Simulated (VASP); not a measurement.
## YN (rocksalt type): single point with PBE

The system is YN (rocksalt type).

```
Y N
1.0
     0.00000    2.11954    2.11954
     2.11954    0.00000    2.11954
     2.11954    2.11954    0.00000
Y N
1 1
Direct
  0.00000 0.00000 0.00000
  0.50000 0.50000 0.50000
```

```yaml
Program: VASP 6.6.1
Task: single point
Functional: PBE
Potentials_or_basis: VASP PAW PBE potentials, release 64 (Y_sv, N)
Cutoff: 600 eV
k_mesh: 16 × 16 × 16
Occupations: fermi-dirac, width 0.05 eV
Spin: no spin polarisation
```

The pressure is 168.9 GPa. The band gap on the k mesh is zero (band 8 reaches 7.52 eV, above the bottom of band 9 at 7.08 eV).

Levels at points of the mesh, in eV from the Fermi level:
```
           k point  band 4  band 5  band 6  band 7  band 8  band 9  band 10  band 11  band 12  band 13
(0.00, 0.00, 0.00)  -18.60  -14.02   -0.34   -0.34   -0.34    3.25     3.25     3.25     6.53     6.53
(0.50, 0.00, 0.00)  -18.82   -9.64   -5.72   -4.13   -4.13    7.83     8.87     8.87     9.52    15.54
(0.50, 0.50, 0.00)  -19.83  -14.53   -1.35    0.07    0.07    0.11     9.54    11.60    11.60    12.44
```

It took 28 s on 1 thread of AMD EPYC 9R45 96-Core Processor (Zen 5), on a shared host, peak memory 0.17 GiB.
